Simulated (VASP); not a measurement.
Wanted: the native input for a VASP 6.6.1 run.

| Property | Result |
| --- | --- |
| Task | single point |
| Functional | LDA |
| Potentials or basis | VASP PAW LDA potentials, release 64 (Ta_pv, C, N, H) |
| Cutoff | 520 eV |
| k mesh | 5 × 5 × 1 |
| Occupations | fermi-dirac, width 0.05 eV |
| Spin | no spin polarisation |
| Dipole correction | yes |
| Further INCAR settings | LREAL = Auto; ALGO = Normal; EDIFF = 1e-06; NBANDS = 84 |

The structure of Ta12HCN lies in POSCAR:

```
Ta12HCN
1.0
    5.7202017150      0.0000000000      0.0000000000
   -1.9067339050      5.3930578966      0.0000000000
    0.0000000000      0.0000000000     24.8861251426
Ta C N H
12 1 1 1
Direct
    0.2500000000      0.2500000000      0.3214642679
    0.2500000000      0.7500000000      0.3214642679
    0.7500000000      0.2500000000      0.3214642679
    0.7500000000      0.7500000000      0.3214642679
    0.5000000000      0.5000000000      0.4153022020
    0.5000000000      0.0000000000      0.4153022020
    0.0000000000      0.5000000000      0.4153022020
    0.0000000000      0.0000000000      0.4153022020
    0.7500000000      0.7500000000      0.5091401361
    0.7500000000      0.2500000000      0.5091401361
    0.2500000000      0.7500000000      0.5091401361
    0.2500000000      0.2500000000      0.5091401361
    0.2500000000      0.2500000000      0.6729703820
    0.2500000000      0.2500000000      0.6264745939
    0.2500000000      0.2500000000      0.7155041229
```

These files were run (other wordings do the same):

INCAR

```
PREC = Accurate
ENCUT = 520
EDIFF = 1E-6
ISMEAR = -1
SIGMA = 0.05
LREAL = Auto
LASPH = T
NELM = 60
ALGO = Normal
ISIF = 2
LWAVE = F
LCHARG = T
LDIPOL = T
IDIPOL = 3
DIPOL = 0.5 0.5 0.467
LELF = T
LVHAR = T
LVACPOTAV = T
NBANDS = 84
```

KPOINTS

```
Automatic mesh
0
Gamma
  5 5 1
```

Potentials or basis: VASP PAW LDA potentials, release 64 (Ta_pv, C, N, H).

Command:

```bash
$ cat potpaw_LDA.64/Ta_pv/POTCAR potpaw_LDA.64/C/POTCAR potpaw_LDA.64/N/POTCAR potpaw_LDA.64/H/POTCAR > POTCAR
$ mpirun -np 1 vasp_std > vasp.out
```

It gave:

```yaml
Largest_force: 1.037 eV/Å
Band_gap_on_the_k_mesh: zero (bands 71 and 72 overlap by 0.81 eV)
```

Caveat: spin-orbit coupling is left out, which moves the levels of the heavy elements.

Wall time 22 min on 1 thread of Intel(R) Xeon(R) 6975P-C (Granite Rapids), on a shared host, peak memory 0.84 GiB.
